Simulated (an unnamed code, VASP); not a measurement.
# One calculation of Lu, two programs

The input INCAR:

```
SYSTEM = Lu
PREC = Accurate
ENCUT = 520
EDIFF = 1E-7
ISMEAR = -1
SIGMA = 0.03
LREAL = .FALSE.
LASPH = .TRUE.
NELM = 60
ALGO = Normal
ISIF = 2
LWAVE = .FALSE.
LCHARG = .FALSE.
GGA = CA
NBANDS = 32
```

KPOINTS

```
regular mesh
0
G
  11 11 6
  0 0 0
```

File POSCAR:

```
Lu
1.0
    3.3823924653      0.0000000000      0.0000000000
   -1.6911962327      2.9292378005      0.0000000000
    0.0000000000      0.0000000000      5.2524129119
Lu
2
Direct
    0.3333333333      0.6666666667      0.2500000000
    0.6666666667      0.3333333333      0.7500000000
```

Input for the unnamed code:

```yaml
crystal:
  lattice:
    - [3.3823924653, 0.0, 0.0]
    - [-1.6911962327, 2.9292378005, 0.0]
    - [0.0, 0.0, 5.2524129119]
  atoms:
    - { symbol: Lu, position: [0.3333333333, 0.6666666667, 0.25] }
    - { symbol: Lu, position: [0.6666666667, 0.3333333333, 0.75] }
hamiltonian:
  xc: lda
  pseudopotentials:
    kind: paw
    paw:
      Lu: "pseudopotentials/Lu.paw"
basis:
  ecutwfc: 420
  fft_grid_basis: typed
kpoints:
  mp_grid: { grid: [11, 11, 6], shift: [0, 0, 0] }
magnetization:
  spin_polarized: false
scf:
  occupations: { method: fermi_dirac, width: 0.03 }
  lower_state_search: "off"
output:
  stress: true
  write_density: true
  write_potential: true
  elf: true
  volumetric_format: npy
```

Alike in both runs: task single point; functional LDA; k mesh 11 × 11 × 6; occupations fermi-dirac, width 0.03 eV; no spin polarisation.

|  | VASP | unnamed code |
| --- | --- | --- |
| version | VASP 6.6.1 | unnamed code |
| potentials or method | VASP PAW PBE potentials, release 64 (Lu) | plane waves (420 eV) with PAW, scalar-relativistic |
| plane-wave cutoff (eV) | 520 | 420 |
| valence electrons in the cell | 50 | 50 |

```csv
,VASP,unnamed code,unnamed code less VASP
pressure (GPa),0.0,-0.2,-0.22
"traceless stress, the component that is largest in VASP (GPa)",-0.35,-0.32,+0.029
```

VASP's potentials were made for PBE, not for LDA, and the unnamed code warns of the same on its side. LDA's correlation is that of Perdew and Zunger in VASP and of Perdew and Wang (1992) in the unnamed code.

Spin-orbit coupling is off throughout.

Cost of the runs:

- unnamed code: 1.8 s of wall time on 2 threads of an AMD EPYC 9R45 (Zen 5), started by `dft run input.yaml --threads 2 --pin off --max-ram 5120MiB --backend cpu --events-out ev --progress --plain --runs-dir out`.

Each time is that of a single run on a host shared with other jobs, which can slow it. A time includes anything else that the run computed. The unnamed code was a development build. These times show the scale of the cost.
